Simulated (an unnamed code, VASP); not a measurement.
**One calculation of Al3B2As, two programs**

```
CELL_PARAMETERS angstrom
2.83186 0.00000 0.00000
0.00000 2.83186 0.00000
0.00000 0.00000 9.86001
ATOMIC_POSITIONS crystal
Al 0.00000 0.00000 0.64299
Al 0.00000 0.00000 0.36716
Al 0.50000 0.50000 0.85842
B 0.00000 0.00000 0.99746
B 0.50000 0.50000 0.49685
As 0.50000 0.50000 0.13712
```

Change from the starting cell: species swapped into the Zr3TiCu2 type (P4mm, No. 99).

Alike in both runs: task relaxation of cell and atoms; functional PBE; k mesh 14 × 14 × 4; occupations gaussian, width 0.1 eV; no spin polarisation.

```csv
,VASP,unnamed code
version,VASP 6.6.1,unnamed code
potentials or method,"VASP PAW PBE potentials, release 64 (Al, B, As)","scalar-relativistic, plane waves, PAW"
plane-wave cutoff (eV),600,420
valence electrons in the cell,20,30
```

|  | VASP | unnamed code | unnamed code less VASP |
| --- | --- | --- | --- |
| gap on the k mesh at the Fermi level, each at its own relaxed structure (eV) | none | none | - |
| relaxed volume (Å³/atom) | 13.25 | 13.25 | -0.005 |
| relaxed length of the cell vector where the two differ most in proportion (Å) | 10.058 | 10.055 | -0.0023 |

A gap of «none» marks a metal or a gap that the smearing closes. VASP's potentials hold 20 valence electrons a cell and the unnamed code's 30, so a difference there can come from the potentials and not from the codes.

Noted on VASP's run: too few bands were computed for a metal, which touches its energy and stress.

How long it took:

- unnamed code: 155 s of wall time on 1 thread of an Arm Neoverse V1, started by `dft run input.yaml --threads 1 --pin off --max-ram 2560MiB --backend cpu --events-out ev --progress --plain --runs-dir out`.

Each run was timed once on a shared host, so it is rough. The unnamed code's time covers its whole relaxation, of 8 steps. The unnamed code was a development build. These times show the scale of the cost.
